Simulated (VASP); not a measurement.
A run of VASP 6.6.1 is set up as follows.

INCAR

```
ALGO     = Normal         # electronic algorithm
EDIFF    = 1E-6           # SCF threshold, eV
ENCUT    = 600            # plane-wave cutoff, eV
GGA      = PE             # functional
GGA_COMPAT= False        
ISIF     = 2              # what is computed and relaxed
ISMEAR   = 0              # smearing method
LASPH    = True           # aspherical terms in the spheres
LCHARG   = False          # write CHGCAR
LREAL    = False          # projectors in reciprocal space
LWAVE    = False          # write WAVECAR
NBANDS   = 24             # bands
NELM     = 120            # most SCF steps
PREC     = Accurate       # precision mode
SIGMA    = 0.05           # smearing width, eV
```

Contents of KPOINTS:

```
k-points
0
Gamma
  4 4 4
```

Contents of POSCAR:

```
KBeI3
1.0
    5.3000000000      0.0000000000      0.0000000000
    0.0000000000      5.3000000000      0.0000000000
    0.0000000000      0.0000000000      5.3000000000
K Be I
1 1 3
Direct
    0.0000000000      0.0000000000      0.0000000000
    0.5000000000      0.5000000000      0.5000000000
    0.5000000000      0.5000000000      0.0000000000
    0.5000000000      0.0000000000      0.5000000000
    0.0000000000      0.5000000000      0.5000000000
```

Potentials or basis: VASP PAW PBE potentials, release 64 (K_sv, Be, I).

Run with:

```bash
$ cat potpaw_PBE.64/K_sv/POTCAR potpaw_PBE.64/Be/POTCAR potpaw_PBE.64/I/POTCAR > POTCAR
$ mpirun -np 1 vasp_std > vasp.out
```

Question: What does it give for the pressure?

Answer: 3.8 GPa.

Question: Predict the band gap on the k mesh.

Answer: Zero (bands 16 and 17 overlap by 0.37 eV).

Caveat: the cell stands under pressure; semilocal functionals underestimate gaps, and a narrow one can read as zero; spin-orbit coupling is left out, which moves the levels of the heavy elements.

Cost: the PBE single point behind this (5 atoms in its input) took 73 s of wall time on one MPI rank of Intel Xeon 8481C. The host was shared, so the time is rough.
